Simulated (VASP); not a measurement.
The system is Ag.

```xyz
1
Lattice="-1.6104 1.6535 1.6182 1.6593 -1.6605 1.6741 1.6393 1.6895 -1.6252" Properties=species:S:1:pos:R:3 pbc="T T T"
Ag    0.0000    0.0000    0.0000
```

Base run:

* Program: VASP 6.6.1
* Functional: r2SCAN
* Potentials or basis: VASP PAW PBE potentials, release 64 (Ag)
* Cutoff: 520 eV
* k mesh: 11 × 11 × 11
* Occupations: fermi-dirac, width 0.05 eV
* Spin: non-collinear spin, zero start, spin-orbit coupling
* Starting moments: [[0.0, 0.0, 0.0]] μB

Its results: pressure -3.6 GPa; net moment 0.00 μB per cell.

Question: The run is repeated on the same cell with these changes: functional from r2SCAN to PBE0; k mesh from 11 × 11 × 11 to 5 × 5 × 5. What comes out?

Answer: Pressure -2.1 GPa; net moment 0.01 μB per cell.

Several settings changed at once.

Caveats: some runs use coarse meshes; the PAW data sets were made with another functional, which shifts forces and pressure a little; the cell stands under tension (at least some runs).

Wall-clock times: r2SCAN single point with spin-orbit coupling, 13 min on 4 MPI ranks of virtual AMD Turin; PBE0 single point with spin-orbit coupling, 32 min on 2 MPI ranks of Intel Xeon Platinum 8488C (Sapphire Rapids). This isn't a like-for-like benchmark. The hosts were shared with other jobs.
